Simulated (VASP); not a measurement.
A run of VASP 6.6.1:

The input INCAR:

```
PREC = Accurate
ENCUT = 500
EDIFF = 1E-6
ISMEAR = 1
SIGMA = 0.2
LREAL = F
LASPH = T
NELM = 120
ALGO = Normal
ISIF = 2
LWAVE = F
LCHARG = T
GGA = PS
LELF = T
LVHAR = T
NBANDS = 20
GGA_COMPAT = F
```

File KPOINTS:

```
Automatic mesh
0
Gamma
  9 9 9
```

Contents of POSCAR:

```
TiTc
1.0
    3.1100000000      0.0000000000      0.0000000000
    0.0000000000      3.1100000000      0.0000000000
    0.0000000000      0.0000000000      3.1100000000
Ti Tc
1 1
Direct
    0.5000000000      0.5000000000      0.5000000000
    0.0000000000      0.0000000000      0.0000000000
```

Potentials or basis: VASP PAW PBE potentials, release 64 (Ti_sv, Tc_pv).

Launch:

```sh
$ cat potpaw_PBE.64/Ti_sv/POTCAR potpaw_PBE.64/Tc_pv/POTCAR > POTCAR
$ mpirun -np 1 vasp_std > vasp.out
```

Hardware: 1 thread of Intel(R) Xeon(R) Processor (Emerald Rapids), on a shared host.

Estimate the wall time of this run.

Wall time 13 s on 1 thread of Intel(R) Xeon(R) Processor (Emerald Rapids), on a shared host, peak memory 0.15 GiB. Counts: scf iterations 14, k points 35.
